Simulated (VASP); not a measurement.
## Rh: single point with PBE

Rh:

```
Rh
1.0
     0.00000    1.87597    1.87597
     1.87597    0.00000    1.87597
     1.87597    1.87597    0.00000
Rh
1
Direct
  0.00000 0.00000 0.00000
```

```yaml
Program: VASP 6.6.1
Task: single point
Functional: PBE
Potentials_or_basis: VASP PAW PBE potentials, release 64 (Rh_pv)
Cutoff: 520 eV
k_mesh: 22 × 22 × 22
Occupations: gaussian, width 0.15 eV
Spin: collinear spin, ferromagnetic start
Starting_moments: "[0.375] μB"
Fixed_moment: 0.375 μB
Dipole_correction: no
Further_INCAR_settings: ALGO = Normal; EDIFF = 1e-06; NBANDS = 18
```

- Pressure: 20.0 GPa
- Net moment: 0.38 μB per cell
- Site moments: Rh +0.37 μB
- Valence electrons inside the program's atomic spheres: Rh 13.87

Run time: 62 s on 1 thread of AMD EPYC 9R45 96-Core Processor (Zen 5), on a shared host, peak memory 0.19 GiB.

Caveat: the cell stands under pressure; the total moment is fixed, so each spin has its own Fermi level and the state may be an excited one.
